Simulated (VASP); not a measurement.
BeS:

```xyz
2
Lattice="0.0304 2.4343 2.4343 2.4343 0.0304 2.4343 2.4647 2.4647 0.0000" Properties=species:S:1:pos:R:3 pbc="T T T"
Be    0.0000    0.0000    0.0059
S     1.2324    1.2324    1.2112
```

This cell differs from its parent crystal: shear xy strain +2.5%.

Base run:

```yaml
Program: VASP 6.6.1
Functional: PBE
Potentials_or_basis: VASP PAW PBE potentials, release 64 (Be, S)
Cutoff: 520 eV
k_mesh: 10 × 10 × 10
Occupations: fermi-dirac, width 0.02 eV
Spin: no spin polarisation
```

Its results: band gap on the k mesh 3.03 eV, indirect (least direct gap 5.41 eV); pressure 0.5 GPa.

Question: The run is repeated on the same cell with these changes: functional from PBE to r2SCAN; occupations from fermi-dirac, width 0.02 eV to gaussian, width 0.01 eV. What comes out?

Answer: Band gap on the k mesh 3.48 eV, indirect (least direct gap 6.00 eV); pressure 0.3 GPa.

Caveats: the PAW data sets were made with another functional, which shifts forces and pressure a little (some runs).

A k mesh can miss the band edges.

Wall times with 2 atoms in the input: PBE single point, 22 s; r2SCAN single point, 1.9 min. They ran on one MPI rank of Intel Xeon 6975P-C (Granite Rapids). Launch command: `mpirun -np 1 vasp_std > vasp.out`. This isn't a like-for-like benchmark. The hosts were shared, so the times are rough.
